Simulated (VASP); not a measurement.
Set up this calculation in VASP 6.6.1, as the native input.

```
Task                   : single point
Functional             : r2SCAN
Potentials or basis    : VASP PAW PBE potentials, release 64 (F, Cl, Rb_sv)
Cutoff                 : 660 eV
k mesh                 : 4 × 4 × 4
Occupations            : gaussian, width 0.01 eV
Spin                   : no spin polarisation
Dipole correction      : no
Further INCAR settings : ALGO = Normal; EDIFF = 1e-06; NBANDS = 24
```

Rb2ClF:

```
F Cl Rb
1.0
     2.14755    1.23989    7.13338
    -2.14755    1.23989    7.13338
     0.00000   -2.47978    7.13338
F Cl Rb
1 1 2
Direct
  0.00000 0.00000 0.00000
  0.50000 0.50000 0.50000
  0.26339 0.26339 0.26339
  0.73661 0.73661 0.73661
```

One way to write it, as run:

POSCAR

```
Rb2ClF
1.0
    2.1475516685      1.2398895339      7.1333826975
   -2.1475516685      1.2398895339      7.1333826975
    0.0000000000     -2.4797790678      7.1333826975
F Cl Rb
1 1 2
Direct
    1.0000000000      0.0000000000      0.0000000000
    0.5000000000      0.5000000000      0.5000000000
    0.2633912844      0.2633912844      0.2633912844
    0.7366087156      0.7366087156      0.7366087156
```

INCAR.step1

```
PREC = Accurate
ENCUT = 660
ISMEAR = 0
SIGMA = 0.01
LREAL = False
LASPH = True
NELM = 120
NBANDS = 24
GGA = PE
ALGO = Normal
EDIFF = 1E-5
LWAVE = True
LCHARG = False
GGA_COMPAT = False
```

INCAR.step2

```
PREC = Accurate
ENCUT = 660
EDIFF = 1E-6
ISMEAR = 0
SIGMA = 0.01
LREAL = False
LASPH = True
NELM = 120
ALGO = Normal
ISIF = 2
LWAVE = False
LCHARG = False
METAGGA = R2SCAN
LMIXTAU = True
NBANDS = 24
ISTART = 1
GGA_COMPAT = False
```

KPOINTS

```
Automatic mesh
0
Gamma
  4 4 4
```

Potentials or basis: VASP PAW PBE potentials, release 64 (F, Cl, Rb_sv).

Run with:

```console
$ cat potpaw_PBE.64/F/POTCAR potpaw_PBE.64/Cl/POTCAR potpaw_PBE.64/Rb_sv/POTCAR > POTCAR
$ cp INCAR.step1 INCAR
$ mpirun -np 1 vasp_std > vasp.out
$ cp INCAR.step2 INCAR
$ mpirun -np 1 vasp_std > vasp.out
```

Results of the run:

| Item | Value |
| --- | --- |
| Pressure | 0.0 GPa |
| Largest force | 0.005 eV/Å |
| Band gap on the k mesh | 5.49 eV |

Caveat: the k points lie up to 0.43 Å⁻¹ apart; the PAW data sets were made with another functional, which shifts forces and pressure a little.

It took 8.6 min on 1 thread of Intel Xeon 8481C (shared host), peak memory 0.66 GiB.
